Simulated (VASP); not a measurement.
Wanted: the native input for a VASP 6.6.1 run.

```yaml
Task: single point
Functional: PBEsol
Potentials_or_basis: VASP PAW PBE potentials, release 64 (Mg, Se)
Cutoff: 520 eV
k_mesh: 2 × 2 × 2
Occupations: fermi-dirac, width 0.026 eV
Spin: no spin polarisation
Dipole_correction: no
Further_INCAR_settings: ALGO = Normal; EDIFF = 1e-06; NBANDS = 46
```

The structure of MgSe lies in POSCAR:

```
MgSe
1.0
    6.8597435331      0.0000000000      0.0000000000
    0.0000000000      6.8597435331      0.0000000000
    0.0000000000      0.0000000000      6.8597435331
Mg Se
8 8
Direct
   -0.0172373791      0.0172468547      0.0289748442
    0.0012245356      0.0103979106      0.4982801447
   -0.0204366241      0.5111570109     -0.0228526036
    0.0080914104      0.4907297166      0.4988359963
    0.4867353982      0.0095083730      0.0219280793
    0.4972508059     -0.0051214743      0.5175654138
    0.4914790158      0.5040328379     -0.0366159462
    0.5264618105      0.5017254630      0.4898366803
    0.2561863999      0.2637327462      0.2337673402
    0.2454145686      0.2227678036      0.7410940330
    0.2449251917      0.7634489503      0.2512967127
    0.2591343235      0.7440705291      0.7427560484
    0.7530409811      0.2263306190      0.2556668470
    0.7526048132      0.2763848227      0.7440267957
    0.7478482213      0.7121872671      0.2678404799
    0.7489798963      0.7788658533      0.7647973973
```

The input as run:

INCAR

```
ALGO = Normal ; EDIFF = 1E-6
ENCUT = 520 ; GGA = PS
GGA_COMPAT = F ; ISIF = 2
ISMEAR = -1 ; LASPH = T
LCHARG = T ; LELF = T
LREAL = F ; LVHAR = T
LWAVE = F ; NBANDS = 46
NELM = 120 ; PREC = Accurate
SIGMA = 0.026
```

KPOINTS

```
k-points
0
Gamma
  2 2 2
```

Potentials or basis: VASP PAW PBE potentials, release 64 (Mg, Se).

Command:

```console
$ cat potpaw_PBE.64/Mg/POTCAR potpaw_PBE.64/Se/POTCAR > POTCAR
$ mpirun -np 1 vasp_std > vasp.out
```

It gave:

```
Pressure               : -0.4 GPa
Largest force          : 1.855 eV/Å
Band gap on the k mesh : zero (bands 32 and 33 overlap by 0.05 eV)
```

Caveat: the k points lie up to 0.46 Å⁻¹ apart; semilocal functionals underestimate gaps, so a narrow gap can read as zero; the PAW data sets were made with another functional, which shifts forces and pressure a little.

It took 5.9 min on 1 thread of Intel Xeon 8259CL (shared host), peak memory 0.41 GiB.
